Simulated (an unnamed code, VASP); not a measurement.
**TiAl3: VASP beside the unnamed code**

File INCAR:

```
PREC = Accurate ; ENCUT = 520
EDIFF = 1E-6 ; ISMEAR = 0
SIGMA = 0.15 ; LREAL = False
LASPH = True ; NELM = 80
ALGO = Fast ; ISIF = 2
LWAVE = False ; LCHARG = False
NBANDS = 31
```

Contents of KPOINTS:

```
Automatic mesh
0
Gamma
  10 8 8
```

The input POSCAR:

```
TiAl3
1.0
   -3.9105245017      0.0000000000      0.0000000000
    0.0000000000      3.9105245017      3.9105245017
    0.0000000000      3.9105245017     -3.9105245017
Ti Al
2 6
Direct
    0.0000000000      0.5000000000      0.5000000000
    0.0000000000      0.0000000000      0.0000000000
    0.5000000000      0.7407940738      0.7592059262
    0.5000000000      0.2592059262      0.2407940738
    0.5000000000      0.7407940738      0.2407940738
    0.5000000000      0.2592059262      0.7592059262
    0.0000000000      0.5000000000      0.0000000000
    0.0000000000      0.0000000000      0.5000000000
```

Input for the unnamed code:

```yaml
crystal:
  lattice:
    - [-3.9105245017, 0.0, 0.0]
    - [0.0, 3.9105245017, 3.9105245017]
    - [0.0, 3.9105245017, -3.9105245017]
  atoms:
    - { symbol: Ti, position: [0.0, 0.5, 0.5] }
    - { symbol: Ti, position: [0.0, 0.0, 0.0] }
    - { symbol: Al, position: [0.5, 0.7407940738, 0.7592059262] }
    - { symbol: Al, position: [0.5, 0.2592059262, 0.2407940738] }
    - { symbol: Al, position: [0.5, 0.7407940738, 0.2407940738] }
    - { symbol: Al, position: [0.5, 0.2592059262, 0.7592059262] }
    - { symbol: Al, position: [0.0, 0.5, 0.0] }
    - { symbol: Al, position: [0.0, 0.0, 0.5] }
basis:
  ecutwfc: 520.0
kpoints:
  mp_grid: { grid: [10, 8, 8] }
hamiltonian:
  xc: lda
  pseudopotentials: { kind: paw, paw: { folder: soft_1 } }
scf:
  occupations: { method: gaussian, width: 0.15 }
output:
  forces: true
  stress: true
  eigenvalues: true
```

Change from the starting cell: mode 4 frozen in at +0.000 Å and mode 18 at -0.072 Å (largest displacements).

Alike in both runs: task single point; functional LDA; k mesh 10 × 8 × 8; occupations gaussian, width 0.15 eV; no spin polarisation.

```csv
,VASP,unnamed code
version,VASP 6.6.1,unnamed code
potentials or method,"VASP PAW LDA potentials, release 64 (Ti_sv, Al), cutoff 520 eV","scalar-relativistic, plane waves, PAW"
valence electrons in the cell,42,42
```

```tsv
	VASP	unnamed code	unnamed code less VASP
gap on the k mesh at the Fermi level (eV)	none	none	-
pressure (GPa)	0.6	0.4	-0.20
traceless stress, the component that is largest in VASP (GPa)	-0.30	-0.30	+0.001
rms of the force components (eV/Å)	0.275	0.273	-0.0022
```

LDA's correlation is that of Perdew and Zunger in VASP and of Perdew and Wang (1992) in the unnamed code. Atom by atom the forces differ by 0.002 eV/Å (rms over components). A gap of «none» marks a metal or a gap that the smearing closes.

Run times:

|  | VASP | unnamed code |
| --- | --- | --- |
| wall time | not given | 13 s |
| run on | 1 core | 4 threads |
| processor | Intel Xeon 6975P-C (Granite Rapids) | Arm Neoverse N1 |
| launch command | `mpirun -np 1 vasp_std > vasp.out` | `dft run input.yaml --threads 4 --pin off --max-ram 8192MiB --backend cpu --events-out ev --progress --plain --runs-dir out` |

Each time is that of a single run on a host shared with other jobs, which can slow it. A run may also have computed things that aren't shown. The unnamed code was a development build. These times show the scale of the cost.
